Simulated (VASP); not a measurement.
Set up this calculation in VASP 6.6.1, as the native input.

```
Task                   : single point
Functional             : PBEsol
Potentials or basis    : VASP PAW PBE potentials, release 64 (C)
Cutoff                 : 520 eV
k mesh                 : 18 × 18 × 1
Occupations            : gaussian, width 0.03 eV
Spin                   : no spin polarisation
Dipole correction      : yes
Further INCAR settings : ALGO = Normal; EDIFF = 1e-06; NBANDS = 11; NELMDL = -8
```

The structure of C lies in POSCAR:

```
C
1.0
    2.4588767940      0.0000000000      0.0000000000
   -1.2294383970      2.1294497684      0.0000000000
    0.0000000000      0.0000000000     23.8000000000
C
2
Direct
    0.3333333333      0.6666666667      0.2941176471
    0.6666666667      0.3333333333      0.2941176471
```

The input as run:

INCAR

```
SYSTEM = C
PREC = Accurate
ENCUT = 520
EDIFF = 1E-6
ISMEAR = 0
SIGMA = 0.03
LREAL = .False.
LASPH = .True.
NELM = 120
ALGO = Normal
ISIF = 2
LWAVE = .False.
LCHARG = .False.
LDIPOL = .True.
IDIPOL = 3
DIPOL = 0.5 0.5 0.294
GGA = PS
NBANDS = 11
GGA_COMPAT = .False.
NELMDL = -8
```

KPOINTS

```
Automatic mesh
0
Gamma
  18 18 1
  0 0 0
```

Potentials or basis: VASP PAW PBE potentials, release 64 (C).

Command:

```bash
$ cat potpaw_PBE.64/C/POTCAR > POTCAR
$ mpirun -np 1 vasp_std > vasp.out
```

It gave:

```
Band gap on the k mesh : zero (filled and empty bands touch)
```

Wall time 100 s on 1 thread of Intel(R) Xeon(R) Processor (Emerald Rapids) (shared host), peak memory 0.23 GiB.
